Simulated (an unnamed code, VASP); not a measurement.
One calculation of GeB4P, two programs

```xyz
6
Lattice="3.1585 0.0000 0.0000 -1.5793 2.7354 0.0000 0.0000 0.0000 6.8643" Properties=species:S:1:pos:R:3 pbc="T T T"
Ge    0.0000    0.0000    0.0000
B     0.0000    1.8236    5.1101
B     0.0000    1.8236    1.7542
B     1.5793    0.9118    5.1101
B     1.5793    0.9118    1.7542
P     0.0000    0.0000    3.4322
```

Change from the starting cell: species swapped into the HfTaB4 type (P6/mmm, No. 191).

Alike in both runs: task relaxation of cell and atoms; functional PBE; k mesh 12 × 12 × 6; occupations gaussian, width 0.1 eV; no spin polarisation.

|  | VASP | unnamed code |
| --- | --- | --- |
| version | VASP 6.6.1 | unnamed code |
| potentials or method | VASP PAW PBE potentials, release 64 (Ge_d, B, P) | scalar-relativistic, plane waves, PAW |
| plane-wave cutoff (eV) | 600 | 420 |
| valence electrons in the cell | 31 | 31 |

|  | VASP | unnamed code | unnamed code less VASP |
| --- | --- | --- | --- |
| gap on the k mesh at the Fermi level, each at its own relaxed structure (eV) | none | none | - |
| relaxed volume (Å³/atom) | 10.08 | 10.08 | +0.001 |
| relaxed length of the cell vector where the two differ most in proportion (Å) | 7.657 | 7.661 | +0.0040 |

A gap of «none» marks a metal or a gap that the smearing closes.

Cost of the runs:

|  | VASP | unnamed code |
| --- | --- | --- |
| wall time | not given | 68 s |
| run on | 1 core | 1 thread |
| processor | virtual AMD Turin | Arm Neoverse V1 |
| launch command | `mpirun -np 1 vasp_std > vasp.out` | `dft run input.yaml --threads 1 --pin off --max-ram 2560MiB --backend cpu --events-out ev --progress --plain --runs-dir out` |

Each run was timed once on a shared host, so it is rough. The unnamed code's time covers its whole relaxation, of 10 steps. The unnamed code was a development build.
